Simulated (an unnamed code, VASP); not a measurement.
**One calculation of NaTaO, two programs**

```
Na Ta O
1.0
     2.94420    0.00000    0.00000
    -1.47210    2.54975    0.00000
     0.00000    0.00000    5.89751
Na Ta O
1 1 1
Direct
  0.33333 0.66667 0.07326
  0.00000 0.00000 0.57825
  0.66667 0.33333 0.34849
```

Change from the starting cell: species swapped into the PtSeS type (P3m1, No. 156).

Alike in both runs: functional PBE; k mesh 7 × 7 × 4; occupations gaussian, width 0.2 eV; no spin polarisation.

The unnamed code relaxed the structure, and its values are those at the end. VASP's run is a single point on that final structure, the one shown.

|  | VASP | unnamed code |
| --- | --- | --- |
| version | VASP 6.6.1 | unnamed code |
| potentials or method | VASP PAW PBE potentials, release 64 (Na_pv, Ta_pv, O) | scalar-relativistic, plane waves, PAW |
| plane-wave cutoff (eV) | 600 | 420 |
| valence electrons in the cell | 24 | 28 |

|  | VASP | unnamed code | unnamed code less VASP |
| --- | --- | --- | --- |
| gap on the k mesh at the Fermi level (eV) | 0.51 | 0.51 | +0.002 |
| least direct gap on the mesh (eV) | 0.99 | 0.99 | -0.001 |
| pressure (GPa) | 0.2 | 0.0 | -0.17 |
| rms of the force components (eV/Å) | 0.009 | 0.014 | +0.0043 |

VASP's potentials hold 24 valence electrons a cell and the unnamed code's 28, so a difference there can come from the potentials and not from the codes.

Spin-orbit coupling is off throughout.

Cost of the runs:

|  | unnamed code | VASP |
| --- | --- | --- |
| wall time | 38 s | not given |
| run on | 1 thread | 1 core |
| processor | Arm Neoverse V1 | Intel Xeon 8259CL |
| launch command | `dft run input.yaml --threads 1 --pin off --max-ram 2560MiB --backend cpu --events-out ev --progress --plain --runs-dir out` | `mpirun -np 1 vasp_std > vasp.out` |

Each time is that of a single run on a shared host, so it is rough. The unnamed code's time covers its whole relaxation, of 15 steps. The unnamed code was a development build. These times show the scale of the cost.
